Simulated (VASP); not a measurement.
# MgO in VASP: single point with PBE

Aim: the single point of MgO with PBE.

All numbers are computed with VASP 6.6.1; they aren't measurements. Logs are shortened: lines on timing, memory, paths and dates and some standing lists are left out, and cuts for length are marked.

## (1) The cell of the first run

The cell holds a slab with vacuum, 8 atoms: a = 3.008 Å, b = 3.008 Å, c = 26.934 Å, α = 90.00°, β = 90.00°, γ = 90.00°.

## (2) Single point, PBE

File INCAR:

```
SYSTEM = MgO
PREC = Accurate
ENCUT = 520
EDIFF = 1E-6
ISMEAR = 0
SIGMA = 0.05
LREAL = .FALSE.
LASPH = .TRUE.
NELM = 120
ALGO = Normal
ISIF = 2
LWAVE = .FALSE.
LCHARG = .FALSE.
LDIPOL = .TRUE.
IDIPOL = 3
DIPOL = 0.5 0.5 0.341
GGA = PE
NBANDS = 26
GGA_COMPAT = .FALSE.
NELMDL = -8
```

File KPOINTS:

```
regular mesh
0
G
  12 12 1
  0 0 0
```

File POSCAR:

```
MgO
1.0
    3.0083412158      0.0000000000      0.0000000000
    0.0000000000      3.0083412158      0.0000000000
    0.0000000000      0.0000000000     26.9335553638
Mg O
4 4
Direct
    0.0000000000      0.0000000000      0.2236253163
    0.5000000000      0.5000000000      0.3015393876
    1.0000000000      1.0000000000      0.3806997330
    0.5000000000      0.5000000000      0.4598749109
    0.5000000000      0.5000000000      0.2218002943
    0.0000000000      1.0000000000      0.3018417584
    0.5000000000      0.5000000000      0.3806778979
    0.0000000000      1.0000000000      0.4596567248
```

Potentials or basis: VASP PAW PBE potentials, release 64 (Mg, O).

The run is started by

```sh
$ cat potpaw_PBE.64/Mg/POTCAR potpaw_PBE.64/O/POTCAR > POTCAR
$ mpirun -np 1 vasp_std > vasp.out
```

OUTCAR:

```text
SYSTEM = MgO
   PREC = Accurate
   ENCUT = 520
   EDIFF = 1E-6
   ISMEAR = 0
   LREAL = .FALSE.
   LASPH = .TRUE.
   NELM = 120
   ISIF = 2
   GGA = PE
   NELMDL = -8

 ion  position               nearest neighbor table
   1  0.000  0.000  0.224-   6 2.11   5 2.13   5 2.13   5 2.13   5 2.13   2 2.99   2 2.99   2 2.99
                             2 2.99
   2  0.500  0.500  0.302-   6 2.13   6 2.13   6 2.13   6 2.13   7 2.13   5 2.15   1 2.99   1 2.99
                             1 2.99   1 2.99   3 3.01   3 3.01   3 3.01   3 3.01
   3  0.000  0.000  0.381-   6 2.12   8 2.13   7 2.13   7 2.13   7 2.13   7 2.13   2 3.01   2 3.01
                             2 3.01   2 3.01   4 3.01   4 3.01   4 3.01   4 3.01
   4  0.500  0.500  0.460-   8 2.13   8 2.13   8 2.13   8 2.13   7 2.13   3 3.01   3 3.01   3 3.01
                             3 3.01
   5  0.500  0.500  0.222-   1 2.13   1 2.13   1 2.13   1 2.13   2 2.15
   6  0.000  0.000  0.302-   1 2.11   3 2.12   2 2.13   2 2.13   2 2.13   2 2.13
   7  0.500  0.500  0.381-   3 2.13   3 2.13   3 2.13   3 2.13   2 2.13   4 2.13
   8  0.000  0.000  0.460-   3 2.13   4 2.13   4 2.13   4 2.13   4 2.13

  LATTYP: Found a simple tetragonal cell.
 ALAT       =     3.0083412158
 C/A-ratio  =     8.9529589338

  Lattice vectors:

 A1 = (   3.0083412158,   0.0000000000,   0.0000000000)
 A2 = (   0.0000000000,   3.0083412158,   0.0000000000)
 A3 = (   0.0000000000,   0.0000000000,  26.9335553638)

Analysis of symmetry for initial positions (statically):
=====================================================================
 Subroutine PRICEL returns:
 Original cell was already a primitive cell.

 Routine SETGRP: Setting up the symmetry group for a
 simple tetragonal supercell.

 Subroutine GETGRP returns: Found  8 space group operations
 (whereof  8 operations were pure point group operations)
 out of a pool of 16 trial point group operations.

The static configuration has the point symmetry C_4v.

Analysis of symmetry for dynamics (positions and initial velocities):
=====================================================================
 Subroutine PRICEL returns:
 Original cell was already a primitive cell.

 Routine SETGRP: Setting up the symmetry group for a
 simple tetragonal supercell.

 Subroutine GETGRP returns: Found  8 space group operations
 (whereof  8 operations were pure point group operations)
 out of a pool of 16 trial point group operations.

The dynamic configuration has the point symmetry C_4v.

 Subroutine INISYM returns: Found  8 space group operations
 (whereof  8 operations are pure point group operations),
 and found     1 'primitive' translations

----------------------------------------------------------------------------------------

                                     Primitive cell

  volume of cell :     243.7518

  direct lattice vectors                    reciprocal lattice vectors
     3.008341216  0.000000000  0.000000000     0.332409101  0.000000000  0.000000000
     0.000000000  3.008341216  0.000000000     0.000000000  0.332409101  0.000000000
     0.000000000  0.000000000 26.933555364     0.000000000  0.000000000  0.037128407

  length of vectors
     3.008341216  3.008341216 26.933555364     0.332409101  0.332409101  0.037128407

  position of ions in fractional coordinates (direct lattice)
     0.000000000  0.000000000  0.223625316
     0.500000000  0.500000000  0.301539388
     0.000000000  0.000000000  0.380699733
     0.500000000  0.500000000  0.459874911
     0.500000000  0.500000000  0.221800294
     0.000000000  0.000000000  0.301841758
     0.500000000  0.500000000  0.380677898
     0.000000000  0.000000000  0.459656725

  ion indices of the primitive-cell ions
   primitive index   ion index
                 1           1
                 2           2
                 3           3
                 4           4
                 5           5
                 6           6
                 7           7
                 8           8

----------------------------------------------------------------------------------------

 KPOINTS: regular mesh

Automatic generation of k-mesh.
 Grid dimensions read from file:
 generate k-points for:   12   12    1

 Generating k-lattice:

  Cartesian coordinates                     Fractional coordinates (reciprocal lattice)
     0.027700758  0.000000000  0.000000000     0.083333333  0.000000000  0.000000000
     0.000000000  0.027700758  0.000000000     0.000000000  0.083333333  0.000000000
     0.000000000  0.000000000  0.037128407     0.000000000  0.000000000  1.000000000

  Length of vectors
     0.027700758  0.027700758  0.037128407

  Shift w.r.t. Gamma in fractional coordinates (k-lattice)
     0.000000000  0.000000000  0.000000000

 Subroutine IBZKPT returns following result:
 ===========================================

 Found     28 irreducible k-points:

 Following reciprocal coordinates:
            Coordinates               Weight
  0.000000  0.000000  0.000000      1.000000
  0.083333  0.000000  0.000000      4.000000
  0.166667  0.000000  0.000000      4.000000
  0.250000  0.000000  0.000000      4.000000
  0.333333  0.000000  0.000000      4.000000
  0.416667  0.000000  0.000000      4.000000
[... 16 lines left out ...]
  0.333333  0.333333  0.000000      4.000000
  0.416667  0.333333  0.000000      8.000000
 [... further k-points ...]
   k-points           NKPTS =     28   k-points in BZ     NKDIM =     28   number of bands    NBANDS=     26
   number of dos      NEDOS =    301   number of ions     NIONS =      8
   total plane-waves  NPLWV = 115200
   dimension x,y,z NGX =    24 NGY =   24 NGZ =  200
   dimension x,y,z NGXF=    48 NGYF=   48 NGZF=  400
   ions per type =               4   4
   NGX,Y,Z   is equivalent  to a cutoff of  13.26, 13.26, 12.34 a.u.
   NGXF,Y,Z  is equivalent  to a cutoff of  26.53, 26.53, 24.69 a.u.
 SYSTEM =  MgO
   PREC   = accura    normal or accurate (medium, high low for compatibility)
   ISTART =      0    job   : 0-new  1-cont  2-samecut
   ICHARG =      2    charge: 1-file 2-atom 10-const
   ISPIN  =      1    spin polarized calculation?
   LNONCOLLINEAR =      F non collinear calculations
   LSORBIT =      F    spin-orbit coupling
   LASPH  =      T    aspherical Exc in radial PAW
   ENCUT  =  520.0 eV  38.22 Ry    6.18 a.u.   5.59  5.59 50.08*2*pi/ulx,y,z
   NELM   =    120;   NELMIN=  2; NELMDL= -8     # of ELM steps
   EDIFF  = 0.1E-05   stopping-criterion for ELM
   LREAL  =      F    real-space projection
   EDIFFG = 0.1E-04   stopping-criterion for IOM
   NSW    =      0    number of steps for IOM
   IBRION =     -1    ionic relax: 0-MD 1-quasi-New 2-CG
   NFREE  =      0    steps in history (QN), initial steepest desc. (CG)
   ISIF   =      2    stress and relaxation
   ISYM   =      2    0-nonsym 1-usesym 2-fastsym
   POTIM  = 0.5000    time-step for ionic-motion
   TEBEG  =    0.0;   TEEND  =   0.0 temperature during run
   PSTRESS=    0.0 pullay stress
   NELECT =      32.0000    total number of electrons
   NUPDOWN=      -1.0000    fix difference up-down
   EMIN   =  10.00;   EMAX   =-10.00  energy-range for DOS
   EFERMI =   0.00;   METHOD = LEGACY
   ISMEAR =     0;   SIGMA  =   0.05  broadening in eV -4-tet -1-fermi 0-gaus
   EFERMI_NEDOS =   21; number of points for ismear=-14 and -15
   IALGO  =     38    algorithm
   IMIX   =      4    mixing-type and parameters
     AMIX     =   0.40;   BMIX     =  1.00
     AMIX_MAG =   1.60;   BMIX_MAG =  1.00
  volume/ion in A,a.u.               =      30.47       205.61
  Fermi-wavevector in a.u.,A,eV,Ry     =   0.832036  1.572320  9.419098  0.692284
  Thomas-Fermi vector in A             =   1.945024
   LORBIT       =      0    0 simple, 1 ext, 2 COOP (PROOUT), +10 PAW based schemes
   GGA     = PE    functional components
   LHFCALC =     F    Hartree Fock is set to
   AEXX    =    0.0000 exact exchange contribution
   IVDW    =     0    specifies the selected vdW correction
   LEPSILON=     F    determine dielectric tensor
   LRPA    =     F    only Hartree local field effects (RPA)
 non-spin polarized calculation
 Gauss-broadening in eV      SIGMA  =   0.05
  energy-cutoff  :      520.00
  volume of cell :      243.75
 maximum number of plane-waves:      6605
 NGX is ok and might be reduce to    24
   NGX = 11   NGY = 11   NGZ =101

 number of electron      31.9999999 magnetization

 dipolmoment           0.000000      0.000000     -0.024369 electrons x Angstroem

 Free energy of the ion-electron system (eV)
  ---------------------------------------------------
  ext. energy  EPLUGINS =         0.00000000
  ---------------------------------------------------
  free energy    TOTEN  =       -46.61006792 eV

  energy without entropy =      -46.61006792  energy(sigma->0) =      -46.61006792

 E-fermi :  -2.2529     XC(G=0):  -4.0330

 val. band max:       -2.4801702498   @ k =   0.0000   0.0000   0.0000
 cond. band min:       0.7484791018   @ k =   0.0000   0.0000   0.0000
 fundamental gap:      3.2286493516
 Fermi energy:        -2.2529049595

 k-point     1 :       0.0000    0.0000    0.0000
  band No.  band energies     occupation
      1     -19.3610      2.00000
      2     -18.8660      2.00000
      3     -18.3258      2.00000
      4     -18.0791      2.00000
      5      -6.0420      2.00000
      6      -5.0944      2.00000
[... 18 lines left out ...]
     25       5.5724      0.00000
     26       6.6883      0.00000

 k-point     2 :       0.0833    0.0000    0.0000
  band No.  band energies     occupation
      1     -19.3171      2.00000
      2     -18.8308      2.00000
      3     -18.3024      2.00000
      4     -18.0650      2.00000
      5      -6.0030      2.00000
      6      -5.1283      2.00000
[... 18 lines left out ...]
     25       5.6723      0.00000
     26       6.7979      0.00000

 k-point     3 :       0.1667    0.0000    0.0000
  band No.  band energies     occupation
      1     -19.1912      2.00000
      2     -18.7320      2.00000
      3     -18.2401      2.00000
      4     -18.0285      2.00000
      5      -5.9187      2.00000
      6      -5.2980      2.00000
[... 18 lines left out ...]
     25       5.9068      0.00000
     26       7.0142      0.00000

 k-point     4 :       0.2500    0.0000    0.0000
  band No.  band energies     occupation
      1     -19.0007      2.00000
      2     -18.5903      2.00000
      3     -18.1627      2.00000
      4     -17.9821      2.00000
      5      -5.9392      2.00000
      6      -5.6750      2.00000
[... 18 lines left out ...]
     25       6.2088      0.00000
     26       7.3588      0.00000
[... 496 lines left out ...]
      1     -18.2706      2.00000
      2     -18.2049      2.00000
      3     -17.9700      2.00000
      4     -17.7360      2.00000
      5      -6.1441      2.00000
      6      -6.1151      2.00000
[... 18 lines left out ...]
     25       7.8172      0.00000
     26       7.8817      0.00000

 k-point    23 :       0.3333    0.3333    0.0000
  band No.  band energies     occupation
      1     -18.3866      2.00000
      2     -18.1786      2.00000
      3     -17.9412      2.00000
      4     -17.7314      2.00000
      5      -5.7747      2.00000
      6      -5.6574      2.00000
[... 18 lines left out ...]
     25       7.8121      0.00000
     26       7.8653      0.00000

 k-point    24 :       0.4167    0.3333    0.0000
  band No.  band energies     occupation
      1     -18.2581      2.00000
      2     -18.1297      2.00000
      3     -17.9059      2.00000
      4     -17.6787      2.00000
      5      -5.9548      2.00000
      6      -5.9172      2.00000
[... 18 lines left out ...]
     25       7.7939      0.00000
     26       7.9376      0.00000

 [... further k-points ...]

------------------------ aborting loop because EDIFF is reached ----------------------------------------

 vacuum level on the upper side and lower side of the slab       (xc-potential included)        -0.400         0.075

  FORCE on cell =-STRESS in cart. coord.  units (eV):
  Direction    XX          YY          ZZ          XY          YZ          ZX
  --------------------------------------------------------------------------------------
  -------------------------------------------------------------------------------------
  Total       -4.1519842     -4.1519842     -0.3112811      0.0000000      0.0000000     -0.0000000
  in kB      -27.2909343    -27.2909343     -2.0460462      0.0000000      0.0000000     -0.0000000
  external PRESSURE =     -18.8759716 kB  Pullay stress =       0.0000000 kB

 VOLUME and BASIS-vectors are now :
 -----------------------------------------------------------------------------
  energy-cutoff  :      520.00
  volume of cell :      243.75
      direct lattice vectors                 reciprocal lattice vectors
     3.008341216  0.000000000  0.000000000     0.332409101  0.000000000  0.000000000
     0.000000000  3.008341216  0.000000000     0.000000000  0.332409101  0.000000000
     0.000000000  0.000000000 26.933555364     0.000000000  0.000000000  0.037128407

 POSITION                                       TOTAL-FORCE (eV/Angst)
 -----------------------------------------------------------------------------------
      0.00000      0.00000      6.02302         0.000000      0.000000      0.028488
      1.50417      1.50417      8.12153         0.000000     -0.000000      0.007150
      0.00000      0.00000     10.25360         0.000000      0.000000      0.002117
      1.50417      1.50417     12.38607         0.000000      0.000000     -0.534405
      1.50417      1.50417      5.97387         0.000000      0.000000     -0.002346
      0.00000      0.00000      8.12967        -0.000000      0.000000     -0.002241
      1.50417      1.50417     10.25301         0.000000     -0.000000      0.009307
      0.00000      0.00000     12.38019         0.000000     -0.000000      0.491930
 -----------------------------------------------------------------------------------
    total drift:                                0.000000     -0.000000     -0.001321

  FREE ENERGIE OF THE ION-ELECTRON SYSTEM (eV)
  ---------------------------------------------------
  free  energy   TOTEN  =       -46.6100679199 eV

  energy  without entropy=      -46.6100679199  energy(sigma->0) =      -46.61006792

 vacuum level on the upper side and lower side of the slab         2.148         2.632
```

Wall time 7.4 min (1 thread of Intel Xeon 8481C, shared host); peak memory 0.41 GiB.

What came out:

```
Free energy            : -46.6101 eV
Largest force          : 0.534 eV/Å
Band gap on the k mesh : 3.23 eV
```

Forces in eV/Å, atoms in the order of the input:
```
Mg   0.000  0.000  0.028
Mg   0.000  0.000  0.007
Mg   0.000  0.000  0.002
Mg   0.000  0.000 -0.534
O    0.000  0.000 -0.002
O    0.000  0.000 -0.002
O    0.000  0.000  0.009
O    0.000  0.000  0.492
```

Levels at points of the mesh, in eV from the valence-band top:
```
           k point  band 12  band 13  band 14  band 15  band 16  band 17  band 18  band 19  band 20  band 21
(0.00, 0.00, 0.00)    -0.53    -0.26    -0.26     0.00     0.00     3.23     3.74     4.88     5.42     5.47
(0.50, 0.00, 0.00)    -0.62    -0.56    -0.56    -0.44    -0.21     6.31     6.82     7.41     7.77     8.47
(0.50, 0.50, 0.00)    -1.51    -1.51    -1.47    -0.74    -0.50     8.02     8.37     9.49     9.49    10.26
```
